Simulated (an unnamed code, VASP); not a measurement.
**One calculation of SiC, two programs**

```
CELL_PARAMETERS angstrom
3.09500 0.00000 0.00000
-1.54750 2.68035 0.00000
0.00000 0.00000 15.18644
ATOMIC_POSITIONS crystal
Si 0.00000 0.00000 0.12504
Si 0.00000 0.00000 0.62504
Si 0.33333 0.66667 0.29182
Si 0.66667 0.33333 0.79182
Si 0.33333 0.66667 0.95831
Si 0.66667 0.33333 0.45831
C 0.00000 0.00000 0.99969
C 0.00000 0.00000 0.49969
C 0.33333 0.66667 0.16683
C 0.66667 0.33333 0.66683
C 0.33333 0.66667 0.83332
C 0.66667 0.33333 0.33332
```

Alike in both runs: functional PBE; k mesh 12 × 12 × 2; occupations gaussian, width 0.02 eV; no spin polarisation.

The unnamed code relaxed the structure, and its values are those at the end. VASP's run is a single point on that final structure, the one shown.

|  | VASP | unnamed code |
| --- | --- | --- |
| version | VASP 6.6.1 | unnamed code |
| potentials or method | VASP PAW PBE potentials, release 64 (Si, C) | scalar-relativistic, plane waves, PAW |
| plane-wave cutoff (eV) | 520 | 420 |
| valence electrons in the cell | 48 | 48 |

|  | VASP | unnamed code | unnamed code less VASP |
| --- | --- | --- | --- |
| gap on the k mesh at the Fermi level (eV) | 2.03 | 2.03 | +0.002 |
| least direct gap on the mesh (eV) | 3.12 | 3.13 | +0.002 |
| pressure (GPa) | 0.0 | 0.0 | +0.05 |

Run times:

- unnamed code: 46 s of wall time on 2 threads of an Intel Xeon Platinum 8488C (Sapphire Rapids), started by `dft run input.yaml --threads 2 --pin off --max-ram 5120MiB --backend cpu --events-out ev --progress --plain --runs-dir out`.

Each time is that of a single run on a shared host, so it is rough. The unnamed code's time covers its whole relaxation, of 6 steps. The unnamed code was a development build. These times show the scale of the cost.
